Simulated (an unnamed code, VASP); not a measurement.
## CdTe in VASP and in the unnamed code

```
Cd Te
1.0
     0.00000    3.24467    3.24467
     3.24467    0.00000    3.24467
     3.24467    3.24467    0.00000
Cd Te
1 1
Direct
  0.00000 0.00000 0.00000
  0.25000 0.25000 0.25000
```

Alike in both runs: task single point; functional HSE06; k mesh 4 × 4 × 4; no spin polarisation.

|  | VASP | unnamed code |
| --- | --- | --- |
| version | VASP 6.6.1 | unnamed code |
| potentials or method | VASP PAW PBE potentials, release 64 (Cd, Te) | scalar-relativistic, plane waves, PAW |
| plane-wave cutoff (eV) | 520 | 420 |
| occupations | gaussian, width 0.01 eV | fixed |
| valence electrons in the cell | 18 | 36 |

```tsv
	VASP	unnamed code	unnamed code less VASP
gap on the k mesh at the Fermi level (eV)	1.55	1.64	+0.088
least direct gap on the mesh (eV)	1.55	1.64	+0.088
```

VASP's potentials hold 18 valence electrons a cell and the unnamed code's 36, so a difference there can come from the potentials and not from the codes.

Spin-orbit coupling is off throughout.

Time and hardware:

- unnamed code: 18 s of wall time on 2 threads of an Arm Neoverse V2, started by `dft run input.yaml --threads 2 --pin off --max-ram 5120MiB --backend cpu --events-out ev --progress --plain --runs-dir out`.

Each time is that of a single run on a shared host, so it is rough. A run may also have computed things that aren't shown. The unnamed code was a development build. These times show the scale of the cost.
